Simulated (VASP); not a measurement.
# Si48H20CO in VASP: notebook

Si48H20CO is run at these levels: PBE, RPBE; tasks: single point.

All numbers are computed with VASP 6.6.1; they aren't measurements. Logs are shortened: lines on timing, memory, paths and dates and some standing lists are left out, and cuts for length are marked.

### Step 1. The cell of the first run

The cell holds a slab with vacuum, 70 atoms: a = 10.862 Å, b = 10.862 Å, c = 23.428 Å, α = 90.00°, β = 90.00°, γ = 90.00°.

### Step 2. Single point, PBE

The input, INCAR:

```
PREC = Accurate
ENCUT = 520
EDIFF = 1E-6
ISMEAR = 0
SIGMA = 0.03
LREAL = Auto
LASPH = T
NELM = 120
ALGO = Normal
ISIF = 2
LWAVE = F
LCHARG = F
GGA = PE
NBANDS = 152
GGA_COMPAT = F
NELMDL = -8
```

The input, KPOINTS:

```
Automatic mesh
0
Gamma
  1 1 1
```

The input, POSCAR:

```
Si48H20CO
1.0
    7.6805938572      7.6805938572      0.0000000000
   -7.6805938572      7.6805938572      0.0000000000
    0.0000000000      0.0000000000     23.4276500000
Si H O C
48 20 1 1
Direct
    0.6840152400      0.3149178100      0.4107913000
    0.8152328300      0.6871980000      0.4088243800
    0.0415818400      0.9589506300      0.4435223200
    0.3134523900      0.1844124100      0.4089175500
    0.9603910600      0.5401769000      0.4379237700
    0.1946158400      0.8059790100      0.4180560300
    0.4585110700      0.0379956200      0.4384910600
    0.5372261900      0.4631507800      0.4388337600
    0.8738047400      0.3882606100      0.3771490500
    0.8917811500      0.8765455500      0.3790246600
    0.1239674100      0.1084630600      0.3788618000
    0.3884091500      0.3746745100      0.3764177200
    0.1118274300      0.6271956700      0.3760978400
    0.3727541400      0.8882162000      0.3755587000
    0.6104644300      0.1248623800      0.3776966300
    0.6254083300      0.6117265200      0.3761620900
   -0.0000567300      0.2483351200      0.3254035400
    0.0004978000      0.7504870200      0.3124044700
    0.2496124500     -0.0000742800      0.3121332400
    0.5005055600      0.2502440700      0.3117967700
    0.2494456600      0.5000293700      0.3243290000
    0.4999909300      0.7504721100      0.3240739200
    0.7513480500      0.0001605700      0.3255624300
    0.7499233400      0.4998841600      0.3115506300
    0.8731036500      0.1267383200      0.2650040800
    0.8770340700      0.6245608400      0.2564448700
    0.1231465200      0.8768942600      0.2560654400
    0.3758626900      0.1234098400      0.2564050000
    0.1260450000      0.3722493000      0.2650653700
    0.3731760300      0.6266267400      0.2645300200
    0.6278697500      0.8740292400      0.2650144900
    0.6239675600      0.3761936000      0.2557633200
    0.7515786400      0.2484249200      0.2022647200
    0.7489180200      0.7513708800      0.2024972500
   -0.0043788800      0.0042918700      0.2025850800
    0.2486791400      0.2511953400      0.2024925900
    0.0039020300      0.4960987100      0.2028814700
    0.2509751600      0.7489803300      0.2024247400
    0.5039349000     -0.0038591300      0.2028663200
    0.4959824800      0.5039434400      0.2025449800
    0.8750000000      0.3750000000      0.1455075500
    0.8750000000      0.8750000000      0.1455075500
    0.1250000000      0.1250000000      0.1455075500
    0.3750000000      0.3750000000      0.1455075500
    0.1250000000      0.6250000000      0.1455075500
    0.3750000000      0.8750000000      0.1455075500
    0.6250000000      0.1250000000      0.1455075500
    0.6250000000      0.6250000000      0.1455075500
    0.9516281900      0.2983718100      0.1067115100
    0.7983718100      0.4516281900      0.1067115100
    0.9516281900      0.7983718100      0.1067115100
    0.7983718100      0.9516281900      0.1067115100
    0.2016281900      0.0483718100      0.1067115100
    0.0483718100      0.2016281900      0.1067115100
    0.4516281900      0.2983718100      0.1067115100
    0.2983718100      0.4516281900      0.1067115100
    0.2016281900      0.5483718100      0.1067115100
    0.0483718100      0.7016281900      0.1067115100
    0.4516281900      0.7983718100      0.1067115100
    0.2983718100      0.9516281900      0.1067115100
    0.7016281900      0.0483718100      0.1067115100
    0.5483718100      0.2016281900      0.1067115100
    0.7016281900      0.5483718100      0.1067115100
    0.5483718100      0.7016281900      0.1067115100
    0.3264418200      0.6862658900      0.4838468700
    0.1296843100      0.6313331700      0.5256779100
    0.1214296800      0.7916652800      0.5444897700
    0.2404940200      0.6969200600      0.5753450500
    0.2640628500      0.7499276500      0.4906378300
    0.1828684300      0.7131906500      0.5377769600
```

Potentials or basis: VASP PAW PBE potentials, release 64 (Si, H, O, C).

Launch:

```sh
$ cat potpaw_PBE.64/Si/POTCAR potpaw_PBE.64/H/POTCAR potpaw_PBE.64/O/POTCAR potpaw_PBE.64/C/POTCAR > POTCAR
$ mpirun -np 1 vasp_gam > vasp.out
```

OUTCAR:

```text
PREC = Accurate
   ENCUT = 520
   EDIFF = 1E-6
   ISMEAR = 0
   LREAL = Auto
   LASPH = T
   NELM = 120
   ISIF = 2
   GGA = PE
   NELMDL = -8

 ion  position               nearest neighbor table
   1  0.684  0.315  0.411-  15 2.35   9 2.35   8 2.36  20 3.14
   2  0.815  0.687  0.409-  10 2.33   5 2.35  16 2.35  18 3.10  24 3.14
   3  0.042  0.959  0.444-  10 2.39  11 2.39   6 2.42
   4  0.313  0.184  0.409-  11 2.33   7 2.34  12 2.35  19 3.10  20 3.13
   5  0.960  0.540  0.438-   2 2.35   9 2.37  13 2.39
   6  0.195  0.806  0.418-  69 1.96  14 2.35  13 2.36   3 2.42
   7  0.459  0.038  0.438-   4 2.34  15 2.38  14 2.38
   8  0.537  0.463  0.439-   1 2.36  12 2.38  16 2.38
   9  0.874  0.388  0.377-   1 2.35   5 2.37  24 2.38  17 2.38
  10  0.892  0.877  0.379-   2 2.33  23 2.39  18 2.39   3 2.39
  11  0.124  0.108  0.379-   4 2.33  17 2.39  19 2.39   3 2.39
  12  0.388  0.375  0.376-   4 2.35  20 2.37  21 2.37   8 2.38
  13  0.112  0.627  0.376-  18 2.34   6 2.36  21 2.37   5 2.39
  14  0.373  0.888  0.376-  19 2.34   6 2.35  22 2.37   7 2.38
  15  0.610  0.125  0.378-   1 2.35   7 2.38  20 2.38  23 2.38
  16  0.625  0.612  0.376-   2 2.35  24 2.37  22 2.37   8 2.38
  17  1.000  0.248  0.325-  25 2.38   9 2.38  29 2.38  11 2.39
  18  0.000  0.750  0.312-  26 2.32  27 2.32  13 2.34  10 2.39   2 3.10
  19  0.250  1.000  0.312-  28 2.32  27 2.32  14 2.34  11 2.39   4 3.10
  20  0.501  0.250  0.312-  32 2.32  28 2.33  12 2.37  15 2.38   4 3.13   1 3.14
  21  0.249  0.500  0.324-  13 2.37  12 2.37  29 2.38  30 2.38
  22  0.500  0.750  0.324-  14 2.37  16 2.37  31 2.38  30 2.38
  23  0.751  0.000  0.326-  25 2.38  15 2.38  31 2.38  10 2.39
  24  0.750  0.500  0.312-  32 2.32  26 2.33  16 2.37   9 2.38   2 3.14
  25  0.873  0.127  0.265-  17 2.38  33 2.38  23 2.38  35 2.38
  26  0.877  0.625  0.256-  18 2.32  24 2.33  37 2.33  34 2.33
  27  0.123  0.877  0.256-  19 2.32  18 2.32  35 2.32  38 2.33
  28  0.376  0.123  0.256-  19 2.32  20 2.33  39 2.33  36 2.33
  29  0.126  0.372  0.265-  21 2.38  36 2.38  17 2.38  37 2.39
  30  0.373  0.627  0.265-  38 2.38  22 2.38  21 2.38  40 2.38
[... 36 lines left out ...]
  67  0.121  0.792  0.544-  70 1.09
  68  0.240  0.697  0.575-  70 1.09
  69  0.264  0.750  0.491-  65 0.98  70 1.47   6 1.96
  70  0.183  0.713  0.538-  67 1.09  68 1.09  66 1.10  69 1.47

  LATTYP: Found a simple tetragonal cell.
 ALAT       =    10.8619999999
 C/A-ratio  =     2.1568449641

  Lattice vectors:

 A1 = (   7.6805938572,   7.6805938572,   0.0000000000)
 A2 = (  -7.6805938572,   7.6805938572,   0.0000000000)
 A3 = (   0.0000000000,   0.0000000000,  23.4276500000)

Analysis of symmetry for initial positions (statically):
=====================================================================
 Subroutine PRICEL returns:
 Original cell was already a primitive cell.

 Routine SETGRP: Setting up the symmetry group for a
 simple tetragonal supercell.

 Subroutine GETGRP returns: Found  1 space group operations
 (whereof  1 operations were pure point group operations)
 out of a pool of 16 trial point group operations.

The static configuration has the point symmetry C_1 .

Analysis of symmetry for dynamics (positions and initial velocities):
=====================================================================
 Subroutine PRICEL returns:
 Original cell was already a primitive cell.

 Routine SETGRP: Setting up the symmetry group for a
 simple tetragonal supercell.

 Subroutine GETGRP returns: Found  1 space group operations
 (whereof  1 operations were pure point group operations)
 out of a pool of 16 trial point group operations.

The dynamic configuration has the point symmetry C_1 .

 Subroutine INISYM returns: Found  1 space group operations
 (whereof  1 operations are pure point group operations),
 and found     1 'primitive' translations

----------------------------------------------------------------------------------------
[... 168 lines left out ...]
  Cartesian coordinates                     Fractional coordinates (reciprocal lattice)
     0.065099133  0.065099133  0.000000000     1.000000000  0.000000000  0.000000000
    -0.065099133  0.065099133  0.000000000     0.000000000  1.000000000  0.000000000
     0.000000000  0.000000000  0.042684606     0.000000000  0.000000000  1.000000000

  Length of vectors
     0.092064077  0.092064077  0.042684606

  Shift w.r.t. Gamma in fractional coordinates (k-lattice)
     0.000000000  0.000000000  0.000000000

 Subroutine IBZKPT returns following result:
 ===========================================

 Found      1 irreducible k-points:

 Following reciprocal coordinates:
            Coordinates               Weight
  0.000000  0.000000  0.000000      1.000000
   k-points           NKPTS =      1   k-points in BZ     NKDIM =      1   number of bands    NBANDS=    152
   number of dos      NEDOS =    301   number of ions     NIONS =     70
   total plane-waves  NPLWV = ******
   dimension x,y,z NGX =    84 NGY =   84 NGZ =  180
   dimension x,y,z NGXF=   168 NGYF=  168 NGZF=  360
   ions per type =              48  20   1   1
   NGX,Y,Z   is equivalent  to a cutoff of  12.86, 12.86, 12.77 a.u.
   NGXF,Y,Z  is equivalent  to a cutoff of  25.71, 25.71, 25.55 a.u.
 SYSTEM =  unknown system
   PREC   = accura    normal or accurate (medium, high low for compatibility)
   ISTART =      0    job   : 0-new  1-cont  2-samecut
   ICHARG =      2    charge: 1-file 2-atom 10-const
   ISPIN  =      1    spin polarized calculation?
   LNONCOLLINEAR =      F non collinear calculations
   LSORBIT =      F    spin-orbit coupling
   LASPH  =      T    aspherical Exc in radial PAW
   ENCUT  =  520.0 eV  38.22 Ry    6.18 a.u.  20.20 20.20 43.56*2*pi/ulx,y,z
   NELM   =    120;   NELMIN=  2; NELMDL= -8     # of ELM steps
   EDIFF  = 0.1E-05   stopping-criterion for ELM
   LREAL  =      T    real-space projection
   EDIFFG = 0.1E-04   stopping-criterion for IOM
   NSW    =      0    number of steps for IOM
   IBRION =     -1    ionic relax: 0-MD 1-quasi-New 2-CG
   NFREE  =      0    steps in history (QN), initial steepest desc. (CG)
   ISIF   =      2    stress and relaxation
   ISYM   =      2    0-nonsym 1-usesym 2-fastsym
   POTIM  = 0.5000    time-step for ionic-motion
   TEBEG  =    0.0;   TEEND  =   0.0 temperature during run
   PSTRESS=    0.0 pullay stress
   NELECT =     222.0000    total number of electrons
   NUPDOWN=      -1.0000    fix difference up-down
   EMIN   =  10.00;   EMAX   =-10.00  energy-range for DOS
   EFERMI =   0.00;   METHOD = LEGACY
   ISMEAR =     0;   SIGMA  =   0.03  broadening in eV -4-tet -1-fermi 0-gaus
   EFERMI_NEDOS =   21; number of points for ismear=-14 and -15
   IALGO  =     38    algorithm
   IMIX   =      4    mixing-type and parameters
     AMIX     =   0.40;   BMIX     =  1.00
     AMIX_MAG =   1.60;   BMIX_MAG =  1.00
  volume/ion in A,a.u.               =      39.49       266.47
  Fermi-wavevector in a.u.,A,eV,Ry     =   0.706333  1.334776  6.788039  0.498907
  Thomas-Fermi vector in A             =   1.792086
   LORBIT       =      0    0 simple, 1 ext, 2 COOP (PROOUT), +10 PAW based schemes
   GGA     = PE    functional components
   LHFCALC =     F    Hartree Fock is set to
   AEXX    =    0.0000 exact exchange contribution
   IVDW    =     0    specifies the selected vdW correction
   LEPSILON=     F    determine dielectric tensor
   LRPA    =     F    only Hartree local field effects (RPA)
 non-spin polarized calculation
 Gauss-broadening in eV      SIGMA  =   0.03
  energy-cutoff  :      520.00
  volume of cell :     2764.07
 maximum number of plane-waves:     37192
 NGX is ok and might be reduce to    84

 number of electron     221.9999998 magnetization

 Free energy of the ion-electron system (eV)
  ---------------------------------------------------
  ext. energy  EPLUGINS =         0.00000000
  ---------------------------------------------------
  free energy    TOTEN  =      -330.72089654 eV

  energy without entropy =     -330.72089654  energy(sigma->0) =     -330.72089654

 E-fermi :  -0.7594     XC(G=0):  -4.2340

 val. band max:       -0.9797801312   @ k =   0.0000   0.0000   0.0000
 cond. band min:      -0.5024464302   @ k =   0.0000   0.0000   0.0000
 fundamental gap:      0.4773337010
 Fermi energy:        -0.7593581918

 k-point     1 :       0.0000    0.0000    0.0000
  band No.  band energies     occupation
      1     -24.3924      2.00000
      2     -14.9491      2.00000
      3     -12.4107      2.00000
      4     -11.6607      2.00000
      5     -11.5533      2.00000
      6     -11.5516      2.00000
[... 115 lines left out ...]
    122       1.2240      0.00000
    123       1.2427      0.00000
 [bands above 123 left out]

------------------------ aborting loop because EDIFF is reached ----------------------------------------

  FORCE on cell =-STRESS in cart. coord.  units (eV):
  Direction    XX          YY          ZZ          XY          YZ          ZX
  --------------------------------------------------------------------------------------
  -------------------------------------------------------------------------------------
  Total       26.5418314     15.4832346      6.2989356     -0.0576589     -0.0636154      0.1001429
  in kB       15.3848457      8.9747829      3.6511479     -0.0334217     -0.0368744      0.0580473
  external PRESSURE =       9.3369255 kB  Pullay stress =       0.0000000 kB

 VOLUME and BASIS-vectors are now :
 -----------------------------------------------------------------------------
  energy-cutoff  :      520.00
  volume of cell :     2764.07
      direct lattice vectors                 reciprocal lattice vectors
     7.680593857  7.680593857  0.000000000     0.065099133  0.065099133  0.000000000
    -7.680593857  7.680593857  0.000000000    -0.065099133  0.065099133  0.000000000
     0.000000000  0.000000000 23.427650000     0.000000000  0.000000000  0.042684606

 POSITION                                       TOTAL-FORCE (eV/Angst)
 -----------------------------------------------------------------------------------
      2.83489      7.67240      9.62387        -0.103201     -0.003313     -0.067624
      0.98338     11.53956      9.57779         0.119943     -0.005002     -0.099735
     -7.04594      7.68468     10.39069        -0.028044      0.004039      0.066943
      0.99110      3.82390      9.57998         0.124199      0.002147     -0.099978
      3.22749     11.52525     10.25952        -0.048823     -0.020262      0.055764
     -4.69563      7.68516      9.79407        -0.012088      0.013839      0.074599
[... 62 lines left out ...]
     -3.73173      7.78805     11.49449        -0.032366      0.010558     -0.039238
     -4.07319      6.88227     12.59885        -0.028736     -0.030180      0.092348
 -----------------------------------------------------------------------------------
    total drift:                                0.003522     -0.005277      0.026001

  FREE ENERGIE OF THE ION-ELECTRON SYSTEM (eV)
  ---------------------------------------------------
  free  energy   TOTEN  =      -330.7208965373 eV

  energy  without entropy=     -330.7208965373  energy(sigma->0) =     -330.72089654
```

It took 16 min on 1 thread of Oxide Virtual Turin-like, shared host; peak memory 2 GiB.

What came out:

```yaml
Free_energy: -330.7209 eV
Largest_force: 0.359 eV/Å
```

Forces in eV/Å, atoms in the order of the input:
```
Si  -0.103 -0.003 -0.068
Si   0.120 -0.005 -0.100
Si  -0.028  0.004  0.067
Si   0.124  0.002 -0.100
Si  -0.049 -0.020  0.056
Si  -0.012  0.014  0.075
Si  -0.046  0.013  0.064
Si   0.049  0.000  0.070
Si  -0.039 -0.022  0.090
Si   0.010 -0.039  0.079
Si   0.013  0.040  0.080
Si   0.047 -0.033  0.094
Si  -0.022 -0.034  0.060
Si  -0.024  0.035  0.071
Si  -0.043  0.019  0.093
Si   0.046  0.032  0.095
Si   0.005 -0.002  0.029
Si  -0.031 -0.059  0.098
Si  -0.031  0.061  0.099
Si  -0.003 -0.009  0.151
Si   0.003 -0.003  0.022
Si   0.003  0.003  0.022
Si   0.006  0.001  0.028
Si  -0.004  0.010  0.149
Si   0.004 -0.001 -0.007
Si  -0.004  0.000 -0.023
Si  -0.001  0.000 -0.034
Si  -0.004  0.000 -0.023
Si  -0.004  0.000 -0.008
Si   0.001  0.000 -0.009
Si  -0.002  0.000 -0.008
Si   0.002 -0.001 -0.028
Si   0.009  0.000 -0.049
Si  -0.009  0.000 -0.050
Si  -0.004  0.000 -0.051
Si  -0.009  0.001 -0.050
Si   0.007  0.001 -0.049
Si   0.009  0.000 -0.048
Si   0.007 -0.001 -0.049
Si  -0.005  0.001 -0.051
Si   0.314  0.018 -0.142
Si  -0.319 -0.003 -0.166
Si  -0.318  0.002 -0.152
Si  -0.322 -0.020 -0.153
Si   0.321 -0.021 -0.131
Si   0.318  0.019 -0.125
Si   0.314 -0.016 -0.146
Si  -0.318  0.019 -0.141
H   -0.288 -0.013 -0.032
H    0.262  0.022  0.065
H   -0.264  0.034  0.064
H    0.290 -0.031 -0.037
H   -0.263 -0.034  0.064
H    0.290  0.031 -0.037
H   -0.261  0.021  0.064
H    0.297 -0.027 -0.032
H   -0.295  0.030 -0.034
H    0.264 -0.037  0.063
H   -0.294 -0.030 -0.033
H    0.264  0.036  0.063
H   -0.288  0.015 -0.032
H    0.262 -0.022  0.064
H   -0.262 -0.022  0.065
H    0.296  0.030 -0.032
H    0.077  0.029  0.001
H    0.010 -0.027  0.014
H   -0.023  0.004  0.026
H    0.015  0.005  0.031
O   -0.032  0.011 -0.039
C   -0.029 -0.030  0.092
```

Caveat: the k points lie up to 0.58 Å⁻¹ apart; there is no dipole correction, which matters where the two faces differ.

### Step 3. Single point, RPBE

The input, INCAR:

```
SYSTEM = Si48H20CO
ALGO     = Normal         ! electronic algorithm
EDIFF    = 1E-6           ! SCF threshold, eV
ENCUT    = 520            ! plane-wave cutoff, eV
GGA      = RP             ! functional
GGA_COMPAT= .FALSE.      
ISIF     = 2              ! what is computed and relaxed
ISMEAR   = 0              ! smearing method
LASPH    = .TRUE.         ! aspherical terms in the spheres
LCHARG   = .FALSE.        ! write CHGCAR
LREAL    = Auto         
LWAVE    = .FALSE.        ! write WAVECAR
NBANDS   = 152            ! bands
NELM     = 120            ! most SCF steps
NELMDL   = -8           
PREC     = Accurate       ! precision mode
SIGMA    = 0.03           ! smearing width, eV
```

The input, KPOINTS:

```
k-points
0
G
  1 1 1
  0 0 0
```

POSCAR is that of step 2.

Potentials or basis: VASP PAW PBE potentials, release 64 (Si, H, O, C).

Launch:

```sh
$ cat potpaw_PBE.64/Si/POTCAR potpaw_PBE.64/H/POTCAR potpaw_PBE.64/O/POTCAR potpaw_PBE.64/C/POTCAR > POTCAR
$ mpirun -np 1 vasp_gam > vasp.out
```

Wall time 35 min (1 thread of Oxide Virtual Turin-like, shared host); peak memory 2 GiB.

It converged, with:

| Item | Value |
| --- | --- |
| Free energy | -319.3531 eV |
| Largest force | 0.418 eV/Å |

Forces on the atoms (eV/Å):
```
Si  -0.081 -0.003 -0.020
Si   0.100 -0.014 -0.050
Si  -0.077  0.010  0.157
Si   0.103  0.011 -0.049
Si  -0.013 -0.048  0.157
Si  -0.058  0.016  0.011
Si  -0.004  0.022  0.192
Si   0.019  0.000  0.204
Si  -0.016 -0.024  0.120
Si  -0.015 -0.031  0.104
Si  -0.012  0.032  0.105
Si   0.027 -0.034  0.128
Si  -0.010 -0.040  0.071
Si  -0.013  0.041  0.084
Si  -0.020  0.022  0.124
Si   0.026  0.033  0.128
Si   0.006  0.001  0.041
Si  -0.036 -0.060  0.116
Si  -0.036  0.062  0.117
Si   0.000 -0.010  0.167
Si   0.003 -0.005  0.029
Si   0.003  0.005  0.029
Si   0.007 -0.001  0.040
Si  -0.002  0.010  0.165
Si   0.006 -0.001 -0.009
Si  -0.004 -0.003 -0.028
Si  -0.005  0.001 -0.042
Si  -0.004  0.003 -0.028
Si  -0.005  0.001 -0.010
Si   0.002  0.000 -0.010
Si  -0.004  0.000 -0.009
Si  -0.002 -0.002 -0.035
Si   0.016  0.000 -0.046
Si  -0.016 -0.001 -0.049
Si  -0.009  0.000 -0.051
Si  -0.017  0.002 -0.049
Si   0.014  0.001 -0.050
Si   0.015  0.000 -0.047
Si   0.013  0.000 -0.050
Si  -0.010  0.001 -0.052
Si   0.314  0.021 -0.245
Si  -0.319 -0.001 -0.270
Si  -0.318  0.000 -0.256
Si  -0.322 -0.019 -0.257
Si   0.321 -0.023 -0.235
Si   0.318  0.021 -0.229
Si   0.314 -0.019 -0.251
Si  -0.318  0.018 -0.245
H   -0.334 -0.013 -0.048
H    0.308  0.022  0.050
H   -0.309  0.034  0.050
H    0.335 -0.031 -0.054
H   -0.309 -0.034  0.050
H    0.335  0.031 -0.053
H   -0.307  0.021  0.050
H    0.342 -0.027 -0.048
H   -0.341  0.030 -0.049
H    0.310 -0.037  0.049
H   -0.340 -0.029 -0.049
H    0.310  0.036  0.049
H   -0.333  0.015 -0.048
H    0.307 -0.022  0.050
H   -0.307 -0.022  0.050
H    0.341  0.030 -0.048
H    0.019  0.023  0.035
H    0.019 -0.016  0.047
H   -0.020  0.001  0.051
H    0.035  0.011  0.067
O    0.135  0.163 -0.093
C   -0.075 -0.178  0.274
```

Levels at points of the mesh, in eV from the Fermi level:
```
           k point  band 108  band 109  band 110  band 111  band 112  band 113  band 114  band 115
(0.00, 0.00, 0.00)     -0.36     -0.31     -0.15     -0.14      0.37      1.03      1.13      1.18
```

Caveat: the k points lie up to 0.58 Å⁻¹ apart; there is no dipole correction, which matters where the two faces differ; the PAW data sets were made with another functional, which shifts forces and pressure a little.
